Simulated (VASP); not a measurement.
SnPbSe2, 4 atoms in the cell. Symmetry: R-3m, No. 166, trigonal system. Conventional cell: a = 4.314 Å, b = 4.314 Å, c = 21.134 Å, α = 90.00°, β = 90.00°, γ = 120.00°. Within 4.0 Å of Sn (site symmetry -3m) lie 6 Se at 3.05 Å. Within 4.0 Å of Pb (site symmetry -3m) lie 6 Se at 3.05 Å. Within 4.0 Å of Se (site symmetry 3m) lie 3 Sn at 3.05 Å and 3 Pb at 3.05 Å. 

```yaml
Program: VASP 6.6.1
Task: single point
Functional: PBEsol
Dispersion: D3(BJ)
Potentials_or_basis: VASP PAW PBE potentials, release 64 (Sn_d, Pb_d, Se)
Cutoff: 500 eV
k_mesh: 6 × 6 × 6
Occupations: gaussian, width 0.1 eV
Spin: no spin polarisation
Dipole_correction: no
Further_INCAR_settings: ALGO = Normal; EDIFF = 1e-06; NBANDS = 28
```

Potentials or basis: VASP PAW PBE potentials, release 64 (Sn_d, Pb_d, Se).

Command:

```bash
$ cat potpaw_PBE.64/Sn_d/POTCAR potpaw_PBE.64/Pb_d/POTCAR potpaw_PBE.64/Se/POTCAR > POTCAR
$ mpirun -np 1 vasp_std > vasp.out
```

Hardware: 1 thread of Intel Xeon 8481C, with other jobs on the host.

**Question.** How long does it take, and how much memory?

**Answer.** It took 61 s on 1 thread of Intel Xeon 8481C, on a shared host, peak memory 0.29 GiB. Counts: scf iterations 12, k points 32.
